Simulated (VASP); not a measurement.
# Ca2I (Fd-3m) in VASP: notebook

Ca2I is run at these levels: PBE; tasks: single point.

Program: VASP 6.6.1. These are calculated values, not measurements. Logs are shortened: lines on timing, memory, paths and dates and some standing lists are left out, and cuts for length are marked.

## (1) The cell of the first run

The structure is cubic, space group Fd-3m (No. 227). The conventional cell has a = 9.277 Å, b = 9.277 Å, c = 9.277 Å, α = 90.00°, β = 90.00°, γ = 90.00°. Ca (site symmetry -3m) has 6 Ca at 3.28 Å and 6 I at 3.85 Å within 4.3 Å. I (site symmetry -43m) has 12 Ca at 3.85 Å and 4 I at 4.02 Å within 5.0 Å.

## (2) Single point, PBE

INCAR reads:

```
PREC = Accurate
ENCUT = 520
EDIFF = 1E-7
ISMEAR = 0
SIGMA = 0.1
LREAL = F
LASPH = T
NELM = 80
ALGO = Normal
ISIF = 2
LWAVE = F
LCHARG = T
GGA = PE
LELF = T
LVHAR = T
NBANDS = 36
```

KPOINTS reads:

```
Automatic mesh
0
Gamma
  4 4 4
```

POSCAR reads:

```
Ca2I
1.0
    0.0000000000      4.6383824954      4.6383824954
    4.6383824954      0.0000000000      4.6383824954
    4.6383824954      4.6383824954      0.0000000000
Ca I
4 2
Direct
    0.6250000000      0.6250000000      0.6250000000
    0.1250000000      0.6250000000      0.6250000000
    0.6250000000      0.6250000000      0.1250000000
    0.6250000000      0.1250000000      0.6250000000
    0.0000000000      0.0000000000      0.0000000000
    0.2500000000      0.2500000000      0.2500000000
```

Potentials or basis: VASP PAW PBE potentials, release 64 (Ca_sv, I).

Started as:

```
$ cat potpaw_PBE.64/Ca_sv/POTCAR potpaw_PBE.64/I/POTCAR > POTCAR
$ mpirun -np 1 vasp_std > vasp.out
```

OUTCAR:

```text
PREC = Accurate
   ENCUT = 520
   EDIFF = 1E-7
   ISMEAR = 0
   LREAL = F
   LASPH = T
   NELM = 80
   ISIF = 2
   GGA = PE

 ion  position               nearest neighbor table
   1  0.625  0.625  0.625-
   2  0.125  0.625  0.625-
   3  0.625  0.625  0.125-
   4  0.625  0.125  0.625-
   5  0.000  0.000  0.000-
   6  0.250  0.250  0.250-

  LATTYP: Found a face centered cubic cell.
 ALAT       =     9.2767649908

  Lattice vectors:

 A1 = (   0.0000000000,   4.6383824954,   4.6383824954)
 A2 = (   4.6383824954,   0.0000000000,   4.6383824954)
 A3 = (   4.6383824954,   4.6383824954,   0.0000000000)

Analysis of symmetry for initial positions (statically):
=====================================================================
 Subroutine PRICEL returns:
 Original cell was already a primitive cell.

 Routine SETGRP: Setting up the symmetry group for a
 face centered cubic supercell.

 Subroutine GETGRP returns: Found 48 space group operations
 (whereof 24 operations were pure point group operations)
 out of a pool of 48 trial point group operations.

The static configuration has the point symmetry T_d .
 The point group associated with its full space group is O_h .

Analysis of symmetry for dynamics (positions and initial velocities):
=====================================================================
 Subroutine PRICEL returns:
 Original cell was already a primitive cell.

 Routine SETGRP: Setting up the symmetry group for a
 face centered cubic supercell.

 Subroutine GETGRP returns: Found 48 space group operations
 (whereof 24 operations were pure point group operations)
 out of a pool of 48 trial point group operations.

The dynamic configuration has the point symmetry T_d .
 The point group associated with its full space group is O_h .

 Subroutine INISYM returns: Found 48 space group operations
 (whereof 24 operations are pure point group operations),
 and found     1 'primitive' translations

----------------------------------------------------------------------------------------

                                     Primitive cell

  volume of cell :     199.5858

  direct lattice vectors                    reciprocal lattice vectors
     0.000000000  4.638382495  4.638382495    -0.107796198  0.107796198  0.107796198
     4.638382495  0.000000000  4.638382495     0.107796198 -0.107796198  0.107796198
     4.638382495  4.638382495  0.000000000     0.107796198  0.107796198 -0.107796198

  length of vectors
     6.559663432  6.559663432  6.559663432     0.186708493  0.186708493  0.186708493

  position of ions in fractional coordinates (direct lattice)
     0.625000000  0.625000000  0.625000000
     0.125000000  0.625000000  0.625000000
     0.625000000  0.625000000  0.125000000
     0.625000000  0.125000000  0.625000000
     0.000000000  0.000000000  0.000000000
     0.250000000  0.250000000  0.250000000

  ion indices of the primitive-cell ions
   primitive index   ion index
                 1           1
                 2           2
                 3           3
                 4           4
                 5           5
                 6           6

----------------------------------------------------------------------------------------

 KPOINTS: Automatic mesh

Automatic generation of k-mesh.
 Grid dimensions read from file:
 generate k-points for:    4    4    4

 Generating k-lattice:

  Cartesian coordinates                     Fractional coordinates (reciprocal lattice)
    -0.026949050  0.026949050  0.026949050     0.250000000  0.000000000  0.000000000
     0.026949050 -0.026949050  0.026949050     0.000000000  0.250000000  0.000000000
     0.026949050  0.026949050 -0.026949050     0.000000000  0.000000000  0.250000000

  Length of vectors
     0.046677123  0.046677123  0.046677123

  Shift w.r.t. Gamma in fractional coordinates (k-lattice)
     0.000000000  0.000000000  0.000000000

 Subroutine IBZKPT returns following result:
 ===========================================

 Found      8 irreducible k-points:

 Following reciprocal coordinates:
            Coordinates               Weight
  0.000000  0.000000  0.000000      1.000000
  0.250000  0.000000  0.000000      8.000000
  0.500000  0.000000  0.000000      4.000000
  0.250000  0.250000  0.000000      6.000000
  0.500000  0.250000  0.000000     24.000000
 -0.250000  0.250000  0.000000     12.000000
  0.500000  0.500000  0.000000      3.000000
 -0.250000  0.500000  0.250000      6.000000
   k-points           NKPTS =      8   k-points in BZ     NKDIM =      8   number of bands    NBANDS=     36
   number of dos      NEDOS =    301   number of ions     NIONS =      6
   total plane-waves  NPLWV = 125000
   dimension x,y,z NGX =    50 NGY =   50 NGZ =   50
   dimension x,y,z NGXF=   100 NGYF=  100 NGZF=  100
   ions per type =               4   2
   NGX,Y,Z   is equivalent  to a cutoff of  12.67, 12.67, 12.67 a.u.
   NGXF,Y,Z  is equivalent  to a cutoff of  25.34, 25.34, 25.34 a.u.
 SYSTEM =  unknown system
   PREC   = accura    normal or accurate (medium, high low for compatibility)
   ISTART =      0    job   : 0-new  1-cont  2-samecut
   ICHARG =      2    charge: 1-file 2-atom 10-const
   ISPIN  =      1    spin polarized calculation?
   LNONCOLLINEAR =      F non collinear calculations
   LSORBIT =      F    spin-orbit coupling
   LASPH  =      T    aspherical Exc in radial PAW
   ENCUT  =  520.0 eV  38.22 Ry    6.18 a.u.  12.20 12.20 12.20*2*pi/ulx,y,z
   NELM   =     80;   NELMIN=  2; NELMDL= -5     # of ELM steps
   EDIFF  = 0.1E-06   stopping-criterion for ELM
   LREAL  =      F    real-space projection
   EDIFFG = 0.1E-05   stopping-criterion for IOM
   NSW    =      0    number of steps for IOM
   IBRION =     -1    ionic relax: 0-MD 1-quasi-New 2-CG
   NFREE  =      0    steps in history (QN), initial steepest desc. (CG)
   ISIF   =      2    stress and relaxation
   ISYM   =      2    0-nonsym 1-usesym 2-fastsym
   POTIM  = 0.5000    time-step for ionic-motion
   TEBEG  =    0.0;   TEEND  =   0.0 temperature during run
   PSTRESS=    0.0 pullay stress
   NELECT =      54.0000    total number of electrons
   NUPDOWN=      -1.0000    fix difference up-down
   EMIN   =  10.00;   EMAX   =-10.00  energy-range for DOS
   EFERMI =   0.00;   METHOD = LEGACY
   ISMEAR =     0;   SIGMA  =   0.10  broadening in eV -4-tet -1-fermi 0-gaus
   EFERMI_NEDOS =   21; number of points for ismear=-14 and -15
   IALGO  =     38    algorithm
   IMIX   =      4    mixing-type and parameters
     AMIX     =   0.40;   BMIX     =  1.00
     AMIX_MAG =   1.60;   BMIX_MAG =  1.00
  volume/ion in A,a.u.               =      33.26       224.48
  Fermi-wavevector in a.u.,A,eV,Ry     =   1.058838  2.000914 15.254008  1.121138
  Thomas-Fermi vector in A             =   2.194162
   LORBIT       =      0    0 simple, 1 ext, 2 COOP (PROOUT), +10 PAW based schemes
   GGA     = PE    functional components
   LHFCALC =     F    Hartree Fock is set to
   AEXX    =    0.0000 exact exchange contribution
   IVDW    =     0    specifies the selected vdW correction
   LEPSILON=     F    determine dielectric tensor
   LRPA    =     F    only Hartree local field effects (RPA)
 non-spin polarized calculation
 Gauss-broadening in eV      SIGMA  =   0.10
  energy-cutoff  :      520.00
  volume of cell :      199.59
 maximum number of plane-waves:      5410
 NGX is ok and might be reduce to    50

 number of electron      54.0000006 magnetization

 Free energy of the ion-electron system (eV)
  ---------------------------------------------------
  ext. energy  EPLUGINS =         0.00000000
  ---------------------------------------------------
  free energy    TOTEN  =       -11.37806321 eV

  energy without entropy =      -11.34610906  energy(sigma->0) =      -11.36208613

 E-fermi :   4.9403     XC(G=0):  -8.6708

 val. band max:        4.8315743589   @ k =   0.0000   0.0000   0.0000
 cond. band min:       4.9498269346   @ k =   0.2500   0.2500   0.0000
 fundamental gap:      0.1182525756
 Fermi energy:         4.9403369591

 k-point     1 :       0.0000    0.0000    0.0000
  band No.  band energies     occupation
      1     -37.1910      2.00000
      2     -37.1073      2.00000
      3     -37.1073      2.00000
      4     -37.1073      2.00000
      5     -18.5094      2.00000
      6     -18.3665      2.00000
[... 28 lines left out ...]
     35       6.9937      0.00000
     36       6.9937      0.00000

 k-point     2 :       0.2500    0.0000    0.0000
  band No.  band energies     occupation
      1     -37.1823      2.00000
      2     -37.1161      2.00000
      3     -37.1073      2.00000
      4     -37.1073      2.00000
      5     -18.4598      2.00000
      6     -18.3477      2.00000
[... 28 lines left out ...]
     35       6.5268      0.00000
     36       7.2130      0.00000

 k-point     3 :       0.5000    0.0000    0.0000
  band No.  band energies     occupation
      1     -37.1702      2.00000
      2     -37.1284      2.00000
      3     -37.1073      2.00000
      4     -37.1073      2.00000
      5     -18.4253      2.00000
      6     -18.3384      2.00000
[... 28 lines left out ...]
     35       6.2589      0.00000
     36       6.6239      0.00000

 k-point     4 :       0.2500    0.2500    0.0000
  band No.  band energies     occupation
      1     -37.1788      2.00000
      2     -37.1196      2.00000
      3     -37.1073      2.00000
      4     -37.1073      2.00000
      5     -18.4341      2.00000
      6     -18.3635      2.00000
[... 28 lines left out ...]
     35       6.8345      0.00000
     36       6.8345      0.00000

 k-point     5 :       0.5000    0.2500    0.0000
  band No.  band energies     occupation
      1     -37.1641      2.00000
      2     -37.1345      2.00000
      3     -37.1073      2.00000
      4     -37.1073      2.00000
      5     -18.3821      2.00000
      6     -18.3252      2.00000
[... 28 lines left out ...]
     35       6.4952      0.00000
     36       6.5262      0.00000

 k-point     6 :      -0.2500    0.2500    0.0000
  band No.  band energies     occupation
      1     -37.1702      2.00000
      2     -37.1284      2.00000
      3     -37.1073      2.00000
      4     -37.1073      2.00000
      5     -18.4006      2.00000
      6     -18.3336      2.00000
[... 28 lines left out ...]
     35       6.3291      0.00000
     36       6.5808      0.00000

 k-point     7 :       0.5000    0.5000    0.0000
  band No.  band energies     occupation
      1     -37.1493      2.00000
      2     -37.1493      2.00000
      3     -37.1073      2.00000
      4     -37.1073      2.00000
      5     -18.3605      2.00000
      6     -18.3605      2.00000
[... 28 lines left out ...]
     35       6.2438      0.00000
     36       6.2438      0.00000

 k-point     8 :      -0.2500    0.5000    0.2500
  band No.  band energies     occupation
      1     -37.1493      2.00000
      2     -37.1493      2.00000
      3     -37.1073      2.00000
      4     -37.1073      2.00000
      5     -18.3189      2.00000
      6     -18.3189      2.00000
[... 28 lines left out ...]
     35       6.4119      0.00000
     36       6.4119      0.00000

------------------------ aborting loop because EDIFF is reached ----------------------------------------

  FORCE on cell =-STRESS in cart. coord.  units (eV):
  Direction    XX          YY          ZZ          XY          YZ          ZX
  --------------------------------------------------------------------------------------
  -------------------------------------------------------------------------------------
  Total        6.0794433      6.0794433      6.0794433     -0.0000000      0.0000000      0.0000000
  in kB       48.8027983     48.8027983     48.8027983     -0.0000000      0.0000000      0.0000000
  external PRESSURE =      48.8027983 kB  Pullay stress =       0.0000000 kB

 VOLUME and BASIS-vectors are now :
 -----------------------------------------------------------------------------
  energy-cutoff  :      520.00
  volume of cell :      199.59
      direct lattice vectors                 reciprocal lattice vectors
     0.000000000  4.638382495  4.638382495    -0.107796198  0.107796198  0.107796198
     4.638382495  0.000000000  4.638382495     0.107796198 -0.107796198  0.107796198
     4.638382495  4.638382495  0.000000000     0.107796198  0.107796198 -0.107796198

 POSITION                                       TOTAL-FORCE (eV/Angst)
 -----------------------------------------------------------------------------------
      5.79798      5.79798      5.79798        -0.000000     -0.000000     -0.000000
      5.79798      3.47879      3.47879        -0.000000     -0.000000     -0.000000
      3.47879      3.47879      5.79798        -0.000000     -0.000000     -0.000000
      3.47879      5.79798      3.47879        -0.000000     -0.000000     -0.000000
      0.00000      0.00000      0.00000         0.000000      0.000000      0.000000
      2.31919      2.31919      2.31919         0.000000     -0.000000     -0.000000
 -----------------------------------------------------------------------------------
    total drift:                               -0.000000     -0.000000      0.000000

  FREE ENERGIE OF THE ION-ELECTRON SYSTEM (eV)
  ---------------------------------------------------
  free  energy   TOTEN  =       -11.3780632068 eV

  energy  without entropy=      -11.3461090594  energy(sigma->0) =      -11.36208613
```

Wall time 65 s (1 thread of Intel Xeon Platinum 8488C (Sapphire Rapids), shared host); peak memory 0.35 GiB.

What came out:

```
Free energy            : -11.3781 eV
Pressure               : 4.9 GPa
Band gap on the k mesh : zero (bands 27 and 28 overlap by 1.28 eV)
```

Caveat: the cell stands under pressure; spin-orbit coupling is left out, which moves the levels of the heavy elements.

## (3) Single point, PBE

This run uses another cell than the first one, of 42.49 Å³/atom.

INCAR reads:

```
SYSTEM = Ca2I
PREC     = Accurate       ! precision mode
ENCUT    = 520            ! plane-wave cutoff, eV
EDIFF    = 1E-6           ! SCF threshold, eV
ISMEAR   = 0              ! smearing method
SIGMA    = 0.1            ! smearing width, eV
LREAL    = .False.        ! projectors in reciprocal space
LASPH    = .True.         ! aspherical terms in the spheres
NELM     = 100            ! most SCF steps
ALGO     = Normal         ! electronic algorithm
ISIF     = 2              ! what is computed and relaxed
LWAVE    = .False.        ! write WAVECAR
LCHARG   = .False.        ! write CHGCAR
GGA      = PE             ! functional
NBANDS   = 36             ! bands
```

KPOINTS reads:

```
Automatic mesh
0
Gamma
  8 8 8
  0 0 0
```

POSCAR reads:

```
Ca2I
1.0
    0.0000000000      5.0327983140      5.0327983140
    5.0327983140      0.0000000000      5.0327983140
    5.0327983140      5.0327983140      0.0000000000
Ca I
4 2
Direct
    0.1250000000      0.1250000000      0.1250000000
    0.6250000000      0.1250000000      0.1250000000
    0.1250000000      0.1250000000      0.6250000000
    0.1250000000      0.6250000000      0.1250000000
    0.5000000000      0.5000000000      0.5000000000
    0.7500000000      0.7500000000      0.7500000000
```

Potentials or basis: VASP PAW PBE potentials, release 64 (Ca_sv, I).

Started as:

```
$ cat potpaw_PBE.64/Ca_sv/POTCAR potpaw_PBE.64/I/POTCAR > POTCAR
$ mpirun -np 1 vasp_std > vasp.out
```

OUTCAR:

```text
SYSTEM = Ca2I
   PREC = Accurate
   ENCUT = 520
   EDIFF = 1E-6
   ISMEAR = 0
   LREAL = .False.
   LASPH = .True.
   NELM = 100
   ISIF = 2
   GGA = PE

 ion  position               nearest neighbor table
   1  0.125  0.125  0.125-
   2  0.625  0.125  0.125-
   3  0.125  0.125  0.625-
   4  0.125  0.625  0.125-
   5  0.500  0.500  0.500-
   6  0.750  0.750  0.750-

  LATTYP: Found a face centered cubic cell.
 ALAT       =    10.0655966280

  Lattice vectors:

 A1 = (   0.0000000000,   5.0327983140,   5.0327983140)
 A2 = (   5.0327983140,   0.0000000000,   5.0327983140)
 A3 = (   5.0327983140,   5.0327983140,   0.0000000000)

Analysis of symmetry for initial positions (statically):
=====================================================================
 Subroutine PRICEL returns:
 Original cell was already a primitive cell.

 Routine SETGRP: Setting up the symmetry group for a
 face centered cubic supercell.

 Subroutine GETGRP returns: Found 48 space group operations
[... 171 lines left out ...]
  ---------------------------------------------------
  free energy    TOTEN  =       -12.08039455 eV

  energy without entropy =      -12.04561389  energy(sigma->0) =      -12.06300422

 E-fermi :   3.1713     XC(G=0):  -7.7517

 val. band max:        3.1597971787   @ k =   0.3750   0.1250   0.0000
 cond. band min:       3.1757010774   @ k =   0.5000   0.2500   0.0000
 fundamental gap:      0.0159038987
 Fermi energy:         3.1713415776

 k-point     1 :       0.0000    0.0000    0.0000
  band No.  band energies     occupation
      1     -39.3554      2.00000
      2     -39.3249      2.00000
      3     -39.3249      2.00000
      4     -39.3249      2.00000
      5     -20.4405      2.00000
      6     -20.4405      2.00000
[... 925 lines left out ...]
     35       4.6668      0.00000
     36       4.7369      0.00000

 [... further k-points ...]
[... 5 lines left out ...]
  --------------------------------------------------------------------------------------
  -------------------------------------------------------------------------------------
  Total        0.0211326      0.0211326      0.0211326      0.0000000      0.0000000     -0.0000000
  in kB        0.1328021      0.1328021      0.1328021      0.0000000      0.0000000     -0.0000000
  external PRESSURE =       0.1328021 kB  Pullay stress =       0.0000000 kB

 VOLUME and BASIS-vectors are now :
 -----------------------------------------------------------------------------
  energy-cutoff  :      520.00
  volume of cell :      254.95
      direct lattice vectors                 reciprocal lattice vectors
     0.000000000  5.032798314  5.032798314    -0.099348309  0.099348309  0.099348309
     5.032798314  0.000000000  5.032798314     0.099348309 -0.099348309  0.099348309
     5.032798314  5.032798314  0.000000000     0.099348309  0.099348309 -0.099348309

 POSITION                                       TOTAL-FORCE (eV/Angst)
 -----------------------------------------------------------------------------------
      1.25820      1.25820      1.25820         0.000000      0.000000     -0.000000
      1.25820      3.77460      3.77460         0.000000      0.000000     -0.000000
      3.77460      3.77460      1.25820         0.000000      0.000000     -0.000000
      3.77460      1.25820      3.77460         0.000000      0.000000     -0.000000
      5.03280      5.03280      5.03280        -0.000000     -0.000000     -0.000000
      7.54920      7.54920      7.54920         0.000000      0.000000      0.000000
 -----------------------------------------------------------------------------------
    total drift:                                0.000000      0.000000     -0.000000

  FREE ENERGIE OF THE ION-ELECTRON SYSTEM (eV)
  ---------------------------------------------------
  free  energy   TOTEN  =       -12.0803945498 eV

  energy  without entropy=      -12.0456138868  energy(sigma->0) =      -12.06300422
```

stdout:

```text
POSCAR found type information on POSCAR CaI
 POSCAR found :  2 types and       6 ions
 scaLAPACK will be used
 LDA part: xc-table for (Slater+PW92), standard interpolation
 POSCAR, INCAR and KPOINTS ok, starting setup
 FFT: planning ... GRIDC
 FFT: planning ... GRID_SOFT
 FFT: planning ... GRID
 WAVECAR not read
 entering main loop
```

Run time: 3.5 min. Hardware: 1 thread of Intel Xeon Platinum 8488C (Sapphire Rapids), shared host; peak memory 0.51 GiB.

Results:

* Free energy: -12.0804 eV
* Pressure: 0.0 GPa
* Band gap on the k mesh: zero (bands 27 and 28 overlap by 1.03 eV)

Levels at points of the mesh, in eV from the Fermi level:
```
           k point  band 25  band 26  band 27  band 28  band 29  band 30
(0.00, 0.00, 0.00)    -3.16    -0.37    -0.37    -0.37     0.11     0.51
(0.50, 0.00, 0.00)    -1.76    -1.25    -0.11    -0.11     0.41     0.84
(0.50, 0.50, 0.00)    -1.44    -1.44     0.66     0.66     0.83     0.83
```

Caveat: spin-orbit coupling is left out, which moves the levels of the heavy elements.

The gap in the log of VASP goes by the Fermi energy; the results here count the filled bands.